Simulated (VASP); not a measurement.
# Ti (P6/mmm) in VASP: single point with revPBE

Aim: the single point of Ti with revPBE.

Everything below comes from runs of VASP 6.6.1. Logs are shortened: lines on timing, memory, paths and dates and some standing lists are left out, and cuts for length are marked.

## 1. The cell of the first run

It takes space group P6/mmm (No. 191, hexagonal). Conventional cell: a = 4.579 Å, b = 4.579 Å, c = 2.832 Å, α = 90.00°, β = 90.00°, γ = 120.00°. Ti (site symmetry 6/mmm) has 14 Ti at 2.83 to 3.00 Å within 3.7 Å. Ti (site symmetry -6m2) has 11 Ti at 2.64 to 3.00 Å within 3.5 Å.

This isn't the form of Ti at room conditions, which is hcp.

## 2. Single point, revPBE

Input file INCAR:

```
ALGO = Normal ; EDIFF = 1E-6
ENCUT = 500 ; GGA = RE
GGA_COMPAT = F ; ISIF = 2
ISMEAR = 0 ; LASPH = T
LCHARG = F ; LREAL = F
LWAVE = F ; NBANDS = 25
NELM = 120 ; PREC = Accurate
SIGMA = 0.15
```

Input file KPOINTS:

```
k-points
0
Gamma
  12 12 14
```

Input file POSCAR:

```
Ti
1.0
    4.5790987804      0.0000000000      0.0000000000
   -2.2895493902      3.9656158702      0.0000000000
    0.0000000000      0.0000000000      2.8317615649
Ti
3
Direct
    0.0000000000      0.0000000000      0.0000000000
    0.3333333333      0.6666666667      0.5000000000
    0.6666666667      0.3333333333      0.5000000000
```

Potentials or basis: VASP PAW PBE potentials, release 64 (Ti_sv).

Run with:

```console
$ cat potpaw_PBE.64/Ti_sv/POTCAR > POTCAR
$ mpirun -np 1 vasp_std > vasp.out
```

OUTCAR:

```text
EDIFF = 1E-6
   ENCUT = 500
   GGA = RE
   ISIF = 2
   ISMEAR = 0
   LASPH = T
   LREAL = F
   NELM = 120
   PREC = Accurate

 ion  position               nearest neighbor table
   1  0.000  0.000  0.000-
   2  0.333  0.667  0.500-   3 2.64   3 2.64   3 2.64
   3  0.667  0.333  0.500-   2 2.64   2 2.64   2 2.64

  LATTYP: Found a hexagonal cell.
 ALAT       =     4.5790987804
 C/A-ratio  =     0.6184102376

  Lattice vectors:

 A1 = (   4.5790987804,   0.0000000000,   0.0000000000)
 A2 = (  -2.2895493902,   3.9656158702,   0.0000000000)
 A3 = (   0.0000000000,   0.0000000000,   2.8317615649)

Analysis of symmetry for initial positions (statically):
=====================================================================
 Subroutine PRICEL returns:
 Original cell was already a primitive cell.

 Routine SETGRP: Setting up the symmetry group for a
 hexagonal supercell.

 Subroutine GETGRP returns: Found 24 space group operations
 (whereof 24 operations were pure point group operations)
 out of a pool of 24 trial point group operations.

The static configuration has the point symmetry D_6h.

Analysis of symmetry for dynamics (positions and initial velocities):
=====================================================================
 Subroutine PRICEL returns:
 Original cell was already a primitive cell.

 Routine SETGRP: Setting up the symmetry group for a
 hexagonal supercell.

 Subroutine GETGRP returns: Found 24 space group operations
 (whereof 24 operations were pure point group operations)
 out of a pool of 24 trial point group operations.

The dynamic configuration has the point symmetry D_6h.

 Subroutine INISYM returns: Found 24 space group operations
 (whereof 24 operations are pure point group operations),
 and found     1 'primitive' translations

----------------------------------------------------------------------------------------

                                     Primitive cell

  volume of cell :      51.4218

  direct lattice vectors                    reciprocal lattice vectors
[... 81 lines left out ...]
   ISTART =      0    job   : 0-new  1-cont  2-samecut
   ICHARG =      2    charge: 1-file 2-atom 10-const
   ISPIN  =      1    spin polarized calculation?
   LNONCOLLINEAR =      F non collinear calculations
   LSORBIT =      F    spin-orbit coupling
   LASPH  =      T    aspherical Exc in radial PAW
   ENCUT  =  500.0 eV  36.75 Ry    6.06 a.u.   8.35  8.35  5.16*2*pi/ulx,y,z
   NELM   =    120;   NELMIN=  2; NELMDL= -5     # of ELM steps
   EDIFF  = 0.1E-05   stopping-criterion for ELM
   LREAL  =      F    real-space projection
   EDIFFG = 0.1E-04   stopping-criterion for IOM
   NSW    =      0    number of steps for IOM
   IBRION =     -1    ionic relax: 0-MD 1-quasi-New 2-CG
   NFREE  =      0    steps in history (QN), initial steepest desc. (CG)
   ISIF   =      2    stress and relaxation
   ISYM   =      2    0-nonsym 1-usesym 2-fastsym
   POTIM  = 0.5000    time-step for ionic-motion
   TEBEG  =    0.0;   TEEND  =   0.0 temperature during run
   PSTRESS=    0.0 pullay stress
   NELECT =      36.0000    total number of electrons
   NUPDOWN=      -1.0000    fix difference up-down
   EMIN   =  10.00;   EMAX   =-10.00  energy-range for DOS
   EFERMI =   0.00;   METHOD = LEGACY
   ISMEAR =     0;   SIGMA  =   0.15  broadening in eV -4-tet -1-fermi 0-gaus
   EFERMI_NEDOS =   21; number of points for ismear=-14 and -15
   IALGO  =     38    algorithm
   IMIX   =      4    mixing-type and parameters
     AMIX     =   0.40;   BMIX     =  1.00
     AMIX_MAG =   1.60;   BMIX_MAG =  1.00
  volume/ion in A,a.u.               =      17.14       115.67
  Fermi-wavevector in a.u.,A,eV,Ry     =   1.453650  2.747000 28.750452  2.113099
  Thomas-Fermi vector in A             =   2.570892
   LORBIT       =      0    0 simple, 1 ext, 2 COOP (PROOUT), +10 PAW based schemes
   GGA     = RE    functional components
   LHFCALC =     F    Hartree Fock is set to
   AEXX    =    0.0000 exact exchange contribution
   IVDW    =     0    specifies the selected vdW correction
   LEPSILON=     F    determine dielectric tensor
   LRPA    =     F    only Hartree local field effects (RPA)
 non-spin polarized calculation
 Gauss-broadening in eV      SIGMA  =   0.15
  energy-cutoff  :      500.00
  volume of cell :       51.42
 maximum number of plane-waves:      1330
 NGX is ok and might be reduce to    36

 number of electron      35.9999985 magnetization

 Free energy of the ion-electron system (eV)
  ---------------------------------------------------
  ext. energy  EPLUGINS =         0.00000000
  ---------------------------------------------------
  free energy    TOTEN  =       -22.56783122 eV

  energy without entropy =      -22.53656753  energy(sigma->0) =      -22.55219938

 E-fermi :   8.4422     XC(G=0): -11.4807

 val. band max:        8.4373791339   @ k =   0.5000  -0.0000   0.2143
 cond. band min:       8.4422825580   @ k =   0.2500   0.1667   0.0000
 fundamental gap:      0.0049034241
 Fermi energy:         8.4421527830

 k-point     1 :       0.0000    0.0000    0.0000
  band No.  band energies     occupation
      1     -48.5448      2.00000
      2     -48.2872      2.00000
      3     -48.1261      2.00000
      4     -24.8053      2.00000
      5     -24.8053      2.00000
      6     -24.6976      2.00000
[... 661 lines left out ...]
     24      10.5166      0.00000
     25      11.0809      0.00000

 [... further k-points ...]

------------------------ aborting loop because EDIFF is reached ----------------------------------------

  FORCE on cell =-STRESS in cart. coord.  units (eV):
  Direction    XX          YY          ZZ          XY          YZ          ZX
  --------------------------------------------------------------------------------------
  -------------------------------------------------------------------------------------
  Total        0.6912897      0.6912897      0.6582217      0.0000000      0.0000000     -0.0000000
  in kB       21.5388891     21.5388891     20.5085742      0.0000000      0.0000000     -0.0000000
  external PRESSURE =      21.1954508 kB  Pullay stress =       0.0000000 kB

 VOLUME and BASIS-vectors are now :
 -----------------------------------------------------------------------------
  energy-cutoff  :      500.00
  volume of cell :       51.42
      direct lattice vectors                 reciprocal lattice vectors
     4.579098780  0.000000000  0.000000000     0.218383583  0.126083821  0.000000000
    -2.289549390  3.965615870  0.000000000     0.000000000  0.252167641  0.000000000
     0.000000000  0.000000000  2.831761565     0.000000000  0.000000000  0.353137076

 POSITION                                       TOTAL-FORCE (eV/Angst)
 -----------------------------------------------------------------------------------
      0.00000      0.00000      0.00000         0.000000      0.000000     -0.000000
     -0.00000      2.64374      1.41588         0.000000     -0.000000      0.000000
      2.28955      1.32187      1.41588        -0.000000      0.000000     -0.000000
 -----------------------------------------------------------------------------------
    total drift:                                0.000000      0.000000     -0.000000

  FREE ENERGIE OF THE ION-ELECTRON SYSTEM (eV)
  ---------------------------------------------------
  free  energy   TOTEN  =       -22.5678312245 eV

  energy  without entropy=      -22.5365675267  energy(sigma->0) =      -22.55219938
```

Run time: 4.3 min. Hardware: 1 thread of Intel Xeon 8259CL, shared host; peak memory 0.28 GiB.

Results:

```
Free energy            : -22.5678 eV
Pressure               : 2.1 GPa
Band gap on the k mesh : zero (bands 18 and 19 overlap by 0.25 eV)
```

Levels at points of the mesh, in eV from the Fermi level:
```tsv
k point	band 16	band 17	band 18	band 19	band 20	band 21
(0.00, 0.00, 0.00)	-0.70	-0.62	-0.62	-0.02	0.70	1.30
(0.50, 0.00, 0.00)	-0.40	-0.37	-0.34	0.07	0.55	1.05
(0.00, 0.00, 0.50)	-1.74	-1.61	-1.61	1.06	1.06	1.26
(0.50, 0.00, 0.50)	-1.15	-0.69	-0.63	0.38	0.83	0.92
```

Caveat: the PAW data sets were made with another functional, which shifts forces and pressure a little.
